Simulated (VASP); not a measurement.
Input of a VASP 6.6.1 run:

Contents of INCAR:

```
  PREC = Accurate
  ENCUT = 520
  EDIFF = 1E-6
  ISMEAR = 0
  SIGMA = 0.03
  LREAL = False
  LASPH = True
  NELM = 100
  ALGO = Normal
  ISIF = 2
  LWAVE = False
  LCHARG = False
  GGA = PE
  IVDW = 12
  NBANDS = 17
```

The input KPOINTS:

```
regular mesh
0
Gamma
  10 10 10
```

The input POSCAR:

```
PbSe
1.0
   -0.3373796071      3.0670873374      3.0670873374
    3.0670873374     -0.3373796071      3.0670873374
    2.7297077303      2.7297077303      0.0000000000
Pb Se
1 1
Direct
    0.0000000000      0.0000000000      0.0000000000
    0.5000000000      0.5000000000      0.5000000000
```

Potentials or basis: VASP PAW PBE potentials, release 64 (Pb_d, Se).

Command:

```bash
$ cat potpaw_PBE.64/Pb_d/POTCAR potpaw_PBE.64/Se/POTCAR > POTCAR
$ mpirun -np 1 vasp_std > vasp.out
```

Question: Predict the band gap on the k mesh.

Answer: Zero (bands 10 and 11 overlap by 0.70 eV).

Question: Predict the pressure.

Answer: -0.1 GPa.

Question: Estimate the dispersion energy per atom.

Answer: -0.371 eV.

Stress tensor (GPa, compression positive):
```
 0.22  3.79  0.00
 3.79  0.22  0.00
 0.00  0.00 -0.81
```

Caveat: semilocal functionals underestimate gaps, and a narrow one can read as zero; spin-orbit coupling is left out, which moves the levels of the heavy elements.

Time and hardware: the PBE+D3(BJ) single point behind this (2 atoms in its input) took 46 s on one MPI rank of Intel Xeon 6975P-C (Granite Rapids). The host was shared, so the time is rough.
